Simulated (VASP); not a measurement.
Runs of VASP 6.6.1 on BaTiO3. The structure is that of space group Pm-3m (No. 221), or close to it. The cells are those of the table. 

```tsv
cell	k mesh	smearing	gap on the mesh (eV)	pressure (GPa)
a = 4.020 Å, 5 atoms	4 × 4 × 4	gaussian 0.05 eV	(a)	-1.8
a = 3.993 Å, 5 atoms	8 × 8 × 8	gaussian 0.02 eV	1.76	(b)
a = 3.982 Å, 5 atoms	4 × 4 × 4	gaussian 0.05 eV	1.76	3.1
a = 3.993 Å, 5 atoms	4 × 4 × 4	gaussian 0.05 eV	1.74	1.7
```

Alike in all rows: task single point; level PBE+D3(BJ); potentials or basis VASP PAW PBE potentials, release 64 (Ba_sv, Ti_sv, O); no spin polarisation; cutoff (eV) 600.

Problem. Estimate the missing entries.

Solution. (a) 1.70; (b) 1.6.

Caveats: spin-orbit coupling is left out, which moves the levels of the heavy elements; the cell stands under pressure (at least some runs).

A k mesh can miss the band edges, and the runs leave out spin-orbit coupling on Ba.

Cost: 4 timed runs behind this (PBE+D3(BJ) single point; inputs of 5 atoms) needed 18 to 31 s of wall time each, on one MPI rank of Intel Xeon (Emerald Rapids) or Intel Xeon 8481C. Launch command: `mpirun -np 1 vasp_std > vasp.out`. The hosts were shared with other jobs, which can slow a run.
